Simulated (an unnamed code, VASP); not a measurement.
**One calculation of WS2, two programs**

Contents of INCAR:

```
ALGO = Normal ; EDIFF = 1E-6
ENCUT = 520 ; GGA = PS
ISIF = 2 ; ISMEAR = 0
LASPH = True ; LCHARG = True
LELF = True ; LREAL = False
LVHAR = True ; LWAVE = False
NBANDS = 35 ; NELM = 60
PREC = Accurate ; SIGMA = 0.05
```

The input KPOINTS:

```
k-points
0
Gamma
  12 12 2
```

File POSCAR:

```
WS2
1.0
    2.9392895885      0.0000000000      0.0000000000
   -1.4696447942      2.5454994527      0.0000000000
    0.0000000000      0.0000000000     24.8437573889
W S
2 4
Direct
    0.3333333333      0.6666666667      0.6345659624
    0.6666666667      0.3333333333      0.3654340376
    0.3333333333      0.6666666667      0.2989660749
    0.6666666667      0.3333333333      0.5680485953
    0.3333333333      0.6666666667      0.4319514047
    0.6666666667      0.3333333333      0.7010339251
```

Input for the unnamed code:

```yaml
crystal:
  lattice:
    - [2.9392895885, 0.0, 0.0]
    - [-1.4696447942, 2.5454994527, 0.0]
    - [0.0, 0.0, 24.8437573889]
  atoms:
    - { symbol: W, position: [0.3333333333, 0.6666666667, 0.6345659624] }
    - { symbol: W, position: [0.6666666667, 0.3333333333, 0.3654340376] }
    - { symbol: S, position: [0.3333333333, 0.6666666667, 0.2989660749] }
    - { symbol: S, position: [0.6666666667, 0.3333333333, 0.5680485953] }
    - { symbol: S, position: [0.3333333333, 0.6666666667, 0.4319514047] }
    - { symbol: S, position: [0.6666666667, 0.3333333333, 0.7010339251] }
basis:
  ecutwfc: 420
kpoints:
  mp_grid: { grid: [12, 12, 2] }
hamiltonian:
  xc: pbesol
  pseudopotentials: { kind: paw, paw: { folder: soft_1 } }
scf:
  occupations: { method: gaussian, width: 0.05 }
output:
  forces: true
  stress: true
  eigenvalues: true
```

Alike in both runs: task single point; functional PBEsol; k mesh 12 × 12 × 2; occupations gaussian, width 0.05 eV; no spin polarisation.

|  | VASP | unnamed code |
| --- | --- | --- |
| version | VASP 6.6.1 | unnamed code |
| potentials or method | VASP PAW PBE potentials, release 64 (W_sv, S) | scalar-relativistic, plane waves, PAW |
| plane-wave cutoff (eV) | 520 | 420 |
| valence electrons in the cell | 52 | 52 |

```tsv
	VASP	unnamed code	unnamed code less VASP
gap on the k mesh at the Fermi level (eV)	1.32	1.32	-0.002
least direct gap on the mesh (eV)	2.11	2.10	-0.006
rms of the force components (eV/Å)	0.022	0.032	+0.0095
```

VASP's potentials were made for PBE, not for PBEsol, and the unnamed code warns of the same on its side. Atom by atom the forces differ by 0.010 eV/Å (rms over components).

Neither program's run includes spin-orbit coupling.

How long it took:

- unnamed code: 17 s of wall time on 2 threads of an Arm Neoverse N1, started by `dft run input.yaml --threads 2 --pin off --max-ram 4096MiB --backend cpu --events-out ev --progress --plain --runs-dir out`.

Each time is that of a single run on a shared host, so it is rough. A time includes anything else that the run computed. The unnamed code was a development build.
